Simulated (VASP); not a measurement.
# CsCl (Fm-3m) in VASP: single point with LDA

Aim: the single point of CsCl with LDA.

Program: VASP 6.6.1. These are calculated values, not measurements. Logs are shortened: lines on timing, memory, paths and dates and some standing lists are left out, and cuts for length are marked.

## Step 1: The cell of the first run

It takes space group Fm-3m (No. 225, cubic). Conventional cell: a = 7.020 Å, b = 7.020 Å, c = 7.020 Å, α = 90.00°, β = 90.00°, γ = 90.00°. Cs (site symmetry m-3m) has 6 Cl at 3.51 Å within 4.6 Å. Within 4.6 Å of Cl (site symmetry m-3m) lie 6 Cs at 3.51 Å.

## Step 2: Single point, LDA

File INCAR:

```
PREC = Accurate
ENCUT = 500
EDIFF = 1E-6
ISMEAR = 0
SIGMA = 0.1
LREAL = F
LASPH = T
NELM = 120
ALGO = Normal
ISIF = 2
LWAVE = F
LCHARG = F
GGA = CA
NBANDS = 15
GGA_COMPAT = F
```

File KPOINTS:

```
Automatic mesh
0
Gamma
  4 4 4
```

File POSCAR:

```
CsCl
1.0
    0.0000000000      3.5100000000      3.5100000000
    3.5100000000      0.0000000000      3.5100000000
    3.5100000000      3.5100000000      0.0000000000
Cs Cl
1 1
Direct
    0.0000000000      0.0000000000      0.0000000000
    0.5000000000      0.5000000000      0.5000000000
```

Potentials or basis: VASP PAW LDA potentials, release 64 (Cs_sv, Cl).

Command:

```sh
> cat potpaw_LDA.64/Cs_sv/POTCAR potpaw_LDA.64/Cl/POTCAR > POTCAR
> mpirun -np 1 vasp_std > vasp.out
```

OUTCAR:

```text
PREC = Accurate
   ENCUT = 500
   EDIFF = 1E-6
   ISMEAR = 0
   LREAL = F
   LASPH = T
   NELM = 120
   ISIF = 2
   GGA = CA

 ion  position               nearest neighbor table
   1  0.000  0.000  0.000-
   2  0.500  0.500  0.500-

  LATTYP: Found a face centered cubic cell.
 ALAT       =     7.0200000000

  Lattice vectors:

 A1 = (   0.0000000000,   3.5100000000,   3.5100000000)
 A2 = (   3.5100000000,   0.0000000000,   3.5100000000)
 A3 = (   3.5100000000,   3.5100000000,   0.0000000000)

Analysis of symmetry for initial positions (statically):
=====================================================================
 Subroutine PRICEL returns:
 Original cell was already a primitive cell.

 Routine SETGRP: Setting up the symmetry group for a
 face centered cubic supercell.

 Subroutine GETGRP returns: Found 48 space group operations
 (whereof 48 operations were pure point group operations)
 out of a pool of 48 trial point group operations.

The static configuration has the point symmetry O_h .

Analysis of symmetry for dynamics (positions and initial velocities):
=====================================================================
 Subroutine PRICEL returns:
 Original cell was already a primitive cell.

 Routine SETGRP: Setting up the symmetry group for a
 face centered cubic supercell.

 Subroutine GETGRP returns: Found 48 space group operations
 (whereof 48 operations were pure point group operations)
 out of a pool of 48 trial point group operations.

The dynamic configuration has the point symmetry O_h .

 Subroutine INISYM returns: Found 48 space group operations
 (whereof 48 operations are pure point group operations),
 and found     1 'primitive' translations

----------------------------------------------------------------------------------------

                                     Primitive cell

  volume of cell :      86.4871

  direct lattice vectors                    reciprocal lattice vectors
     0.000000000  3.510000000  3.510000000    -0.142450142  0.142450142  0.142450142
     3.510000000  0.000000000  3.510000000     0.142450142 -0.142450142  0.142450142
     3.510000000  3.510000000  0.000000000     0.142450142  0.142450142 -0.142450142

  length of vectors
     4.963889604  4.963889604  4.963889604     0.246730884  0.246730884  0.246730884

  position of ions in fractional coordinates (direct lattice)
     0.000000000  0.000000000  0.000000000
     0.500000000  0.500000000  0.500000000

  ion indices of the primitive-cell ions
   primitive index   ion index
                 1           1
                 2           2

----------------------------------------------------------------------------------------

 KPOINTS: Automatic mesh

Automatic generation of k-mesh.
 Grid dimensions read from file:
 generate k-points for:    4    4    4

 Generating k-lattice:

  Cartesian coordinates                     Fractional coordinates (reciprocal lattice)
    -0.035612536  0.035612536  0.035612536     0.250000000  0.000000000  0.000000000
     0.035612536 -0.035612536  0.035612536     0.000000000  0.250000000  0.000000000
     0.035612536  0.035612536 -0.035612536     0.000000000  0.000000000  0.250000000

  Length of vectors
     0.061682721  0.061682721  0.061682721

  Shift w.r.t. Gamma in fractional coordinates (k-lattice)
     0.000000000  0.000000000  0.000000000

 Subroutine IBZKPT returns following result:
 ===========================================

 Found      8 irreducible k-points:

 Following reciprocal coordinates:
            Coordinates               Weight
  0.000000  0.000000  0.000000      1.000000
  0.250000  0.000000  0.000000      8.000000
  0.500000  0.000000  0.000000      4.000000
  0.250000  0.250000  0.000000      6.000000
  0.500000  0.250000  0.000000     24.000000
 -0.250000  0.250000  0.000000     12.000000
  0.500000  0.500000  0.000000      3.000000
 -0.250000  0.500000  0.250000      6.000000
   k-points           NKPTS =      8   k-points in BZ     NKDIM =      8   number of bands    NBANDS=     15
   number of dos      NEDOS =    301   number of ions     NIONS =      2
   total plane-waves  NPLWV =  46656
   dimension x,y,z NGX =    36 NGY =   36 NGZ =   36
   dimension x,y,z NGXF=    72 NGYF=   72 NGZF=   72
   ions per type =               1   1
   NGX,Y,Z   is equivalent  to a cutoff of  12.06, 12.06, 12.06 a.u.
   NGXF,Y,Z  is equivalent  to a cutoff of  24.11, 24.11, 24.11 a.u.
 SYSTEM =  unknown system
   PREC   = accura    normal or accurate (medium, high low for compatibility)
   ISTART =      0    job   : 0-new  1-cont  2-samecut
   ICHARG =      2    charge: 1-file 2-atom 10-const
   ISPIN  =      1    spin polarized calculation?
   LNONCOLLINEAR =      F non collinear calculations
   LSORBIT =      F    spin-orbit coupling
   LASPH  =      T    aspherical Exc in radial PAW
   ENCUT  =  500.0 eV  36.75 Ry    6.06 a.u.   9.05  9.05  9.05*2*pi/ulx,y,z
   NELM   =    120;   NELMIN=  2; NELMDL= -5     # of ELM steps
   EDIFF  = 0.1E-05   stopping-criterion for ELM
   LREAL  =      F    real-space projection
   EDIFFG = 0.1E-04   stopping-criterion for IOM
   NSW    =      0    number of steps for IOM
   IBRION =     -1    ionic relax: 0-MD 1-quasi-New 2-CG
   NFREE  =      0    steps in history (QN), initial steepest desc. (CG)
   ISIF   =      2    stress and relaxation
   ISYM   =      2    0-nonsym 1-usesym 2-fastsym
   POTIM  = 0.5000    time-step for ionic-motion
   TEBEG  =    0.0;   TEEND  =   0.0 temperature during run
   PSTRESS=    0.0 pullay stress
   NELECT =      16.0000    total number of electrons
   NUPDOWN=      -1.0000    fix difference up-down
   EMIN   =  10.00;   EMAX   =-10.00  energy-range for DOS
   EFERMI =   0.00;   METHOD = LEGACY
   ISMEAR =     0;   SIGMA  =   0.10  broadening in eV -4-tet -1-fermi 0-gaus
   EFERMI_NEDOS =   21; number of points for ismear=-14 and -15
   IALGO  =     38    algorithm
   IMIX   =      4    mixing-type and parameters
     AMIX     =   0.40;   BMIX     =  1.00
     AMIX_MAG =   1.60;   BMIX_MAG =  1.00
  volume/ion in A,a.u.               =      43.24       291.82
  Fermi-wavevector in a.u.,A,eV,Ry     =   0.932820  1.762774 11.839145  0.870153
  Thomas-Fermi vector in A             =   2.059457
   LORBIT       =      0    0 simple, 1 ext, 2 COOP (PROOUT), +10 PAW based schemes
   GGA     = CA    functional components
   LHFCALC =     F    Hartree Fock is set to
   AEXX    =    0.0000 exact exchange contribution
   IVDW    =     0    specifies the selected vdW correction
   LEPSILON=     F    determine dielectric tensor
   LRPA    =     F    only Hartree local field effects (RPA)
 non-spin polarized calculation
 Gauss-broadening in eV      SIGMA  =   0.10
  energy-cutoff  :      500.00
  volume of cell :       86.49
 maximum number of plane-waves:      2209
   NGX = 19   NGY = 19   NGZ = 19

 number of electron      16.0000000 magnetization

 Free energy of the ion-electron system (eV)
  ---------------------------------------------------
  ext. energy  EPLUGINS =         0.00000000
  ---------------------------------------------------
  free energy    TOTEN  =        -7.19668501 eV

  energy without entropy =       -7.19668501  energy(sigma->0) =       -7.19668501

 E-fermi :  -1.3250     XC(G=0):  -7.6145

 val. band max:       -1.7791492046   @ k =   0.5000   0.5000   0.0000
 cond. band min:       2.6976375773   @ k =   0.0000   0.0000   0.0000
 fundamental gap:      4.4767867819
 Fermi energy:        -1.3249792721

 k-point     1 :       0.0000    0.0000    0.0000
  band No.  band energies     occupation
      1     -20.6867      2.00000
      2     -13.5562      2.00000
      3      -7.4015      2.00000
      4      -7.4015      2.00000
      5      -7.4015      2.00000
      6      -1.7962      2.00000
      7      -1.7962      2.00000
      8      -1.7962      2.00000
      9       2.6976      0.00000
     10       5.0102      0.00000
     11       5.0102      0.00000
     12       5.0102      0.00000
     13       5.9709      0.00000
     14       5.9709      0.00000
     15       8.5455      0.00000

 k-point     2 :       0.2500    0.0000    0.0000
  band No.  band energies     occupation
      1     -20.6697      2.00000
      2     -13.5859      2.00000
      3      -7.4636      2.00000
      4      -7.4086      2.00000
      5      -7.4086      2.00000
      6      -2.1738      2.00000
      7      -1.9845      2.00000
      8      -1.9845      2.00000
      9       3.8848      0.00000
     10       4.8507      0.00000
     11       5.6761      0.00000
     12       5.6761      0.00000
     13       6.8057      0.00000
     14       6.8057      0.00000
     15      10.2526      0.00000

 k-point     3 :       0.5000    0.0000    0.0000
  band No.  band energies     occupation
      1     -20.6525      2.00000
      2     -13.6157      2.00000
      3      -7.5252      2.00000
      4      -7.4153      2.00000
      5      -7.4153      2.00000
      6      -2.4715      2.00000
      7      -2.1578      2.00000
      8      -2.1578      2.00000
      9       4.8545      0.00000
     10       5.6043      0.00000
     11       6.7323      0.00000
     12       6.7323      0.00000
     13       8.6356      0.00000
     14       8.6356      0.00000
     15       8.8245      0.00000
[... 55 lines left out ...]
 k-point     7 :       0.5000    0.5000    0.0000
  band No.  band energies     occupation
      1     -20.6442      2.00000
      2     -13.5592      2.00000
      3      -7.8375      2.00000
      4      -7.5743      2.00000
      5      -7.5743      2.00000
      6      -1.7983      2.00000
      7      -1.7791      2.00000
      8      -1.7791      2.00000
      9       3.4206      0.00000
     10       5.2579      0.00000
     11       6.9552      0.00000
     12       7.0163      0.00000
     13       7.7327      0.00000
     14       8.3329      0.00000
     15       8.3329      0.00000

 k-point     8 :      -0.2500    0.5000    0.2500
  band No.  band energies     occupation
      1     -20.6434      2.00000
      2     -13.5781      2.00000
      3      -7.7085      2.00000
      4      -7.7085      2.00000
      5      -7.4320      2.00000
      6      -2.1986      2.00000
      7      -1.8123      2.00000
      8      -1.8123      2.00000
      9       4.7929      0.00000
     10       4.7929      0.00000
     11       6.0276      0.00000
     12       7.1335      0.00000
     13       8.0611      0.00000
     14       8.3625      0.00000
     15       9.6038      0.00000

------------------------ aborting loop because EDIFF is reached ----------------------------------------

  FORCE on cell =-STRESS in cart. coord.  units (eV):
  Direction    XX          YY          ZZ          XY          YZ          ZX
  --------------------------------------------------------------------------------------
  -------------------------------------------------------------------------------------
  Total       -0.9245250     -0.9245250     -0.9245250     -0.0000000      0.0000000     -0.0000000
  in kB      -17.1268658    -17.1268658    -17.1268658     -0.0000000      0.0000000     -0.0000000
  external PRESSURE =     -17.1268658 kB  Pullay stress =       0.0000000 kB

 VOLUME and BASIS-vectors are now :
 -----------------------------------------------------------------------------
  energy-cutoff  :      500.00
  volume of cell :       86.49
      direct lattice vectors                 reciprocal lattice vectors
     0.000000000  3.510000000  3.510000000    -0.142450142  0.142450142  0.142450142
     3.510000000  0.000000000  3.510000000     0.142450142 -0.142450142  0.142450142
     3.510000000  3.510000000  0.000000000     0.142450142  0.142450142 -0.142450142

 POSITION                                       TOTAL-FORCE (eV/Angst)
 -----------------------------------------------------------------------------------
      0.00000      0.00000      0.00000         0.000000     -0.000000      0.000000
      3.51000      3.51000      3.51000        -0.000000      0.000000     -0.000000
 -----------------------------------------------------------------------------------
    total drift:                                0.000000      0.000000      0.000000

  FREE ENERGIE OF THE ION-ELECTRON SYSTEM (eV)
  ---------------------------------------------------
  free  energy   TOTEN  =        -7.1966850141 eV

  energy  without entropy=       -7.1966850141  energy(sigma->0) =       -7.19668501
```

Run time: 26 s. Hardware: 1 thread of AMD EPYC 7R43 (Zen 3), shared host; peak memory 0.13 GiB.

Results:

```
Free energy            : -7.1967 eV
Pressure               : -1.7 GPa
Band gap on the k mesh : 4.48 eV, indirect (least direct gap 4.49 eV)
```

Levels at points of the mesh, in eV from the valence-band top:
```csv
k point,band 4,band 5,band 6,band 7,band 8,band 9,band 10,band 11,band 12,band 13
"(0.00, 0.00, 0.00)",-5.62,-5.62,-0.02,-0.02,-0.02,4.48,6.79,6.79,6.79,7.75
"(0.50, 0.00, 0.00)",-5.64,-5.64,-0.69,-0.38,-0.38,6.63,7.38,8.51,8.51,10.41
"(0.50, 0.50, 0.00)",-5.80,-5.80,-0.02,0.00,0.00,5.20,7.04,8.73,8.80,9.51
```

Caveat: spin-orbit coupling is left out, which moves the levels of the heavy elements. A k mesh can miss the band edges.
